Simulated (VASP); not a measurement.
# Sn (Fd-3m) in VASP: a series of runs

Sn is run at these levels: PBEsol, HSE06; tasks: single point.

Everything below comes from runs of VASP 6.6.1. Logs are shortened: lines on timing, memory, paths and dates and some standing lists are left out, and cuts for length are marked.

### 1 The cell of the first run

It takes space group Fd-3m (No. 227, cubic). Conventional cell: a = 6.540 Å, b = 6.540 Å, c = 6.540 Å, α = 90.00°, β = 90.00°, γ = 90.00°. Sn (site symmetry -43m) has 4 Sn at 2.83 Å within 3.7 Å.

This isn't the form of Sn at room conditions, which is tetragonal (white tin).

### 2 Single point, PBEsol

INCAR reads:

```
  ALGO = Normal
  EDIFF = 1E-7
  ENCUT = 520
  GGA = PS
  ISIF = 2
  ISMEAR = 0
  LASPH = True
  LCHARG = True
  LELF = True
  LREAL = False
  LVHAR = True
  LWAVE = False
  NBANDS = 21
  NELM = 80
  PREC = Accurate
  SIGMA = 0.1
```

KPOINTS reads:

```
k-points
0
Gamma
  4 4 4
```

POSCAR reads:

```
Sn
1.0
    0.0000000000      3.2701710831      3.2701710831
    3.2701710831      0.0000000000      3.2701710831
    3.2701710831      3.2701710831      0.0000000000
Sn
2
Direct
    0.0000000000      0.0000000000      0.0000000000
    0.2500000000      0.2500000000      0.2500000000
```

Potentials or basis: VASP PAW PBE potentials, release 64 (Sn_d).

The run is started by

```
cat potpaw_PBE.64/Sn_d/POTCAR > POTCAR
mpirun -np 1 vasp_std > vasp.out
```

OUTCAR:

```text
EDIFF = 1E-7
   ENCUT = 520
   GGA = PS
   ISIF = 2
   ISMEAR = 0
   LASPH = True
   LREAL = False
   NELM = 80
   PREC = Accurate

 ion  position               nearest neighbor table
   1  0.000  0.000  0.000-   2 2.83   2 2.83   2 2.83   2 2.83
   2  0.250  0.250  0.250-   1 2.83   1 2.83   1 2.83   1 2.83

  LATTYP: Found a face centered cubic cell.
 ALAT       =     6.5403421662

  Lattice vectors:

 A1 = (   0.0000000000,   3.2701710831,   3.2701710831)
 A2 = (   3.2701710831,   0.0000000000,   3.2701710831)
 A3 = (   3.2701710831,   3.2701710831,   0.0000000000)

Analysis of symmetry for initial positions (statically):
=====================================================================
 Subroutine PRICEL returns:
 Original cell was already a primitive cell.

 Routine SETGRP: Setting up the symmetry group for a
 face centered cubic supercell.

 Subroutine GETGRP returns: Found 48 space group operations
 (whereof 24 operations were pure point group operations)
 out of a pool of 48 trial point group operations.

The static configuration has the point symmetry T_d .
 The point group associated with its full space group is O_h .

Analysis of symmetry for dynamics (positions and initial velocities):
=====================================================================
 Subroutine PRICEL returns:
 Original cell was already a primitive cell.

 Routine SETGRP: Setting up the symmetry group for a
 face centered cubic supercell.

 Subroutine GETGRP returns: Found 48 space group operations
 (whereof 24 operations were pure point group operations)
 out of a pool of 48 trial point group operations.

The dynamic configuration has the point symmetry T_d .
 The point group associated with its full space group is O_h .

 Subroutine INISYM returns: Found 48 space group operations
 (whereof 24 operations are pure point group operations),
 and found     1 'primitive' translations

----------------------------------------------------------------------------------------

                                     Primitive cell

  volume of cell :      69.9425

  direct lattice vectors                    reciprocal lattice vectors
     0.000000000  3.270171083  3.270171083    -0.152897199  0.152897199  0.152897199
     3.270171083  0.000000000  3.270171083     0.152897199 -0.152897199  0.152897199
     3.270171083  3.270171083  0.000000000     0.152897199  0.152897199 -0.152897199

  length of vectors
     4.624720297  4.624720297  4.624720297     0.264825718  0.264825718  0.264825718

  position of ions in fractional coordinates (direct lattice)
     0.000000000  0.000000000  0.000000000
     0.250000000  0.250000000  0.250000000

  ion indices of the primitive-cell ions
   primitive index   ion index
                 1           1
                 2           2

----------------------------------------------------------------------------------------

 KPOINTS: k-points

Automatic generation of k-mesh.
 Grid dimensions read from file:
 generate k-points for:    4    4    4

 Generating k-lattice:

  Cartesian coordinates                     Fractional coordinates (reciprocal lattice)
    -0.038224300  0.038224300  0.038224300     0.250000000  0.000000000  0.000000000
     0.038224300 -0.038224300  0.038224300     0.000000000  0.250000000  0.000000000
     0.038224300  0.038224300 -0.038224300     0.000000000  0.000000000  0.250000000

  Length of vectors
     0.066206429  0.066206429  0.066206429

  Shift w.r.t. Gamma in fractional coordinates (k-lattice)
     0.000000000  0.000000000  0.000000000

 Subroutine IBZKPT returns following result:
 ===========================================

 Found      8 irreducible k-points:

 Following reciprocal coordinates:
            Coordinates               Weight
  0.000000  0.000000  0.000000      1.000000
  0.250000  0.000000  0.000000      8.000000
  0.500000  0.000000  0.000000      4.000000
  0.250000  0.250000  0.000000      6.000000
  0.500000  0.250000  0.000000     24.000000
 -0.250000  0.250000  0.000000     12.000000
  0.500000  0.500000  0.000000      3.000000
 -0.250000  0.500000  0.250000      6.000000
   k-points           NKPTS =      8   k-points in BZ     NKDIM =      8   number of bands    NBANDS=     21
   number of dos      NEDOS =    301   number of ions     NIONS =      2
   total plane-waves  NPLWV =  46656
   dimension x,y,z NGX =    36 NGY =   36 NGZ =   36
   dimension x,y,z NGXF=    72 NGYF=   72 NGZF=   72
   ions per type =               2
   NGX,Y,Z   is equivalent  to a cutoff of  12.94, 12.94, 12.94 a.u.
   NGXF,Y,Z  is equivalent  to a cutoff of  25.88, 25.88, 25.88 a.u.
 SYSTEM =  unknown system
   PREC   = accura    normal or accurate (medium, high low for compatibility)
   ISTART =      0    job   : 0-new  1-cont  2-samecut
   ICHARG =      2    charge: 1-file 2-atom 10-const
   ISPIN  =      1    spin polarized calculation?
   LNONCOLLINEAR =      F non collinear calculations
   LSORBIT =      F    spin-orbit coupling
   LASPH  =      T    aspherical Exc in radial PAW
   ENCUT  =  520.0 eV  38.22 Ry    6.18 a.u.   8.60  8.60  8.60*2*pi/ulx,y,z
   NELM   =     80;   NELMIN=  2; NELMDL= -5     # of ELM steps
   EDIFF  = 0.1E-06   stopping-criterion for ELM
   LREAL  =      F    real-space projection
   EDIFFG = 0.1E-05   stopping-criterion for IOM
   NSW    =      0    number of steps for IOM
   IBRION =     -1    ionic relax: 0-MD 1-quasi-New 2-CG
   NFREE  =      0    steps in history (QN), initial steepest desc. (CG)
   ISIF   =      2    stress and relaxation
   ISYM   =      2    0-nonsym 1-usesym 2-fastsym
   POTIM  = 0.5000    time-step for ionic-motion
   TEBEG  =    0.0;   TEEND  =   0.0 temperature during run
   PSTRESS=    0.0 pullay stress
   NELECT =      28.0000    total number of electrons
   NUPDOWN=      -1.0000    fix difference up-down
   EMIN   =  10.00;   EMAX   =-10.00  energy-range for DOS
   EFERMI =   0.00;   METHOD = LEGACY
   ISMEAR =     0;   SIGMA  =   0.10  broadening in eV -4-tet -1-fermi 0-gaus
   EFERMI_NEDOS =   21; number of points for ismear=-14 and -15
   IALGO  =     38    algorithm
   IMIX   =      4    mixing-type and parameters
     AMIX     =   0.40;   BMIX     =  1.00
     AMIX_MAG =   1.60;   BMIX_MAG =  1.00
  volume/ion in A,a.u.               =      34.97       236.00
  Fermi-wavevector in a.u.,A,eV,Ry     =   1.206555  2.280058 19.807013  1.455774
  Thomas-Fermi vector in A             =   2.342219
   LORBIT       =      0    0 simple, 1 ext, 2 COOP (PROOUT), +10 PAW based schemes
   GGA     = PS    functional components
   LHFCALC =     F    Hartree Fock is set to
   AEXX    =    0.0000 exact exchange contribution
   IVDW    =     0    specifies the selected vdW correction
   LEPSILON=     F    determine dielectric tensor
   LRPA    =     F    only Hartree local field effects (RPA)
 non-spin polarized calculation
 Gauss-broadening in eV      SIGMA  =   0.10
  energy-cutoff  :      520.00
  volume of cell :       69.94
 maximum number of plane-waves:      1893
 NGX is ok and might be reduce to    36
   NGX = 17   NGY = 17   NGZ = 17

 number of electron      27.9999986 magnetization

 Free energy of the ion-electron system (eV)
  ---------------------------------------------------
  ext. energy  EPLUGINS =         0.00000000
  ---------------------------------------------------
  free energy    TOTEN  =        -8.27505357 eV

  energy without entropy =       -8.27147236  energy(sigma->0) =       -8.27326296

 E-fermi :   5.1625     XC(G=0):  -8.9426

 val. band max:        4.6270956974   @ k =   0.2500   0.0000   0.0000
 cond. band min:       5.1628210843   @ k =   0.5000   0.0000   0.0000
 fundamental gap:      0.5357253869
 Fermi energy:         5.1624628203

 k-point     1 :       0.0000    0.0000    0.0000
  band No.  band energies     occupation
      1     -16.2642      2.00000
      2     -16.2642      2.00000
      3     -16.2642      2.00000
      4     -16.2076      2.00000
      5     -16.2076      2.00000
      6     -15.9141      2.00000
[... 13 lines left out ...]
     20      13.1716      0.00000
     21      13.1716      0.00000

 k-point     2 :       0.2500    0.0000    0.0000
  band No.  band energies     occupation
      1     -16.2884      2.00000
      2     -16.2884      2.00000
      3     -16.2517      2.00000
      4     -16.1701      2.00000
      5     -16.1701      2.00000
      6     -15.9570      2.00000
[... 13 lines left out ...]
     20      12.0821      0.00000
     21      12.0821      0.00000

 k-point     3 :       0.5000    0.0000    0.0000
  band No.  band energies     occupation
      1     -16.2986      2.00000
      2     -16.2986      2.00000
      3     -16.2384      2.00000
      4     -16.1502      2.00000
      5     -16.1502      2.00000
      6     -15.9723      2.00000
[... 13 lines left out ...]
     20      13.9295      0.00000
     21      13.9449      0.00000

 k-point     4 :       0.2500    0.2500    0.0000
  band No.  band energies     occupation
      1     -16.2904      2.00000
      2     -16.2904      2.00000
      3     -16.2668      2.00000
      4     -16.1627      2.00000
      5     -16.1173      2.00000
      6     -16.0366      2.00000
[... 13 lines left out ...]
     20      13.0771      0.00000
     21      13.8620      0.00000

 k-point     5 :       0.5000    0.2500    0.0000
  band No.  band energies     occupation
      1     -16.3262      2.00000
      2     -16.3073      2.00000
      3     -16.2075      2.00000
      4     -16.1159      2.00000
      5     -16.0890      2.00000
      6     -16.0628      2.00000
[... 13 lines left out ...]
     20      14.2303      0.00000
     21      14.3322      0.00000

 k-point     6 :      -0.2500    0.2500    0.0000
  band No.  band energies     occupation
      1     -16.3201      2.00000
      2     -16.3089      2.00000
      3     -16.2024      2.00000
      4     -16.1476      2.00000
      5     -16.1132      2.00000
      6     -16.0134      2.00000
[... 13 lines left out ...]
     20      12.7724      0.00000
     21      14.5407      0.00000

 k-point     7 :       0.5000    0.5000    0.0000
  band No.  band energies     occupation
      1     -16.3129      2.00000
      2     -16.3129      2.00000
      3     -16.1843      2.00000
      4     -16.1843      2.00000
      5     -16.0557      2.00000
      6     -16.0557      2.00000
[... 13 lines left out ...]
     20      14.3375      0.00000
     21      15.5563      0.00000

 k-point     8 :      -0.2500    0.5000    0.2500
  band No.  band energies     occupation
      1     -16.3294      2.00000
      2     -16.3294      2.00000
      3     -16.1302      2.00000
      4     -16.1302      2.00000
      5     -16.0641      2.00000
      6     -16.0641      2.00000
[... 13 lines left out ...]
     20      14.1603      0.00000
     21      15.3735      0.00000

------------------------ aborting loop because EDIFF is reached ----------------------------------------

  FORCE on cell =-STRESS in cart. coord.  units (eV):
  Direction    XX          YY          ZZ          XY          YZ          ZX
  --------------------------------------------------------------------------------------
  -------------------------------------------------------------------------------------
  Total        0.2432026      0.2432026      0.2432026     -0.0000000      0.0000000     -0.0000000
  in kB        5.5710530      5.5710530      5.5710530     -0.0000000      0.0000000     -0.0000000
  external PRESSURE =       5.5710530 kB  Pullay stress =       0.0000000 kB

 VOLUME and BASIS-vectors are now :
 -----------------------------------------------------------------------------
  energy-cutoff  :      520.00
  volume of cell :       69.94
      direct lattice vectors                 reciprocal lattice vectors
     0.000000000  3.270171083  3.270171083    -0.152897199  0.152897199  0.152897199
     3.270171083  0.000000000  3.270171083     0.152897199 -0.152897199  0.152897199
     3.270171083  3.270171083  0.000000000     0.152897199  0.152897199 -0.152897199

 POSITION                                       TOTAL-FORCE (eV/Angst)
 -----------------------------------------------------------------------------------
      0.00000      0.00000      0.00000         0.000000      0.000000      0.000000
      1.63509      1.63509      1.63509        -0.000000     -0.000000     -0.000000
 -----------------------------------------------------------------------------------
    total drift:                                0.000000      0.000000      0.000000

  FREE ENERGIE OF THE ION-ELECTRON SYSTEM (eV)
  ---------------------------------------------------
  free  energy   TOTEN  =        -8.2750535656 eV

  energy  without entropy=       -8.2714723602  energy(sigma->0) =       -8.27326296
```

It took 14 s on 1 thread of Intel Xeon Platinum 8488C (Sapphire Rapids), shared host; peak memory 0.19 GiB.

What came out:

```yaml
Free_energy: -8.2751 eV
Pressure: 0.6 GPa
Band_gap_on_the_k_mesh: zero (bands 14 and 15 overlap by 0.20 eV)
```

Caveat: the k points lie up to 0.42 Å⁻¹ apart; the PAW data sets were made with another functional, which shifts forces and pressure a little; spin-orbit coupling is left out, which moves the levels of the heavy elements.

### 3 Single point, HSE06

POSCAR is that of step 2.

INCAR.step1 reads:

```
SYSTEM = Sn
ALGO = Normal ; EDIFF = 1E-5
ENCUT = 520 ; GGA = PE
ISIF = 2 ; ISMEAR = 0
LASPH = .True. ; LCHARG = .False.
LREAL = .False. ; LWAVE = .True.
NBANDS = 21 ; NELM = 60
PREC = Accurate ; SIGMA = 0.1
```

INCAR.step2 reads:

```
SYSTEM = Sn
ALGO = Normal ; EDIFF = 1E-6
ENCUT = 520 ; GGA = PE
HFSCREEN = 0.2079 ; ISIF = 2
ISMEAR = 0 ; ISTART = 1
LASPH = .True. ; LCHARG = .False.
LHFCALC = .True. ; LREAL = .False.
LWAVE = .False. ; NBANDS = 21
NELM = 60 ; PREC = Accurate
PRECFOCK = Normal ; SIGMA = 0.1
```

KPOINTS reads:

```
k-points
0
Gamma
  4 4 4
  0 0 0
```

Potentials or basis: VASP PAW PBE potentials, release 64 (Sn_d).

The run is started by

```
cat potpaw_PBE.64/Sn_d/POTCAR > POTCAR
cp INCAR.step1 INCAR
mpirun -np 1 vasp_std > vasp.out
cp INCAR.step2 INCAR
mpirun -np 1 vasp_std > vasp.out
```

It took 35 min on 1 thread of Intel Xeon Platinum 8488C (Sapphire Rapids), shared host; peak memory 0.31 GiB.

Results (log left out):

```
Free energy            : -8.8691 eV
Pressure               : 0.8 GPa
Band gap on the k mesh : zero (filled and empty bands touch)
```

Levels at points of the mesh, in eV from the Fermi level:
```csv
k point,band 12,band 13,band 14,band 15,band 16,band 17
"(0.00, 0.00, 0.00)",-0.33,-0.03,-0.03,-0.03,2.57,2.57
"(0.50, 0.00, 0.00)",-6.88,-1.31,-1.31,0.33,3.69,3.69
"(0.50, 0.50, 0.00)",-8.24,-2.73,-2.73,1.17,1.17,8.48
```

Caveat: the k points lie up to 0.42 Å⁻¹ apart; the PAW data sets were made with another functional, which shifts forces and pressure a little; spin-orbit coupling is left out, which moves the levels of the heavy elements.

The gap in the log of VASP goes by the Fermi energy; the results here count the filled bands.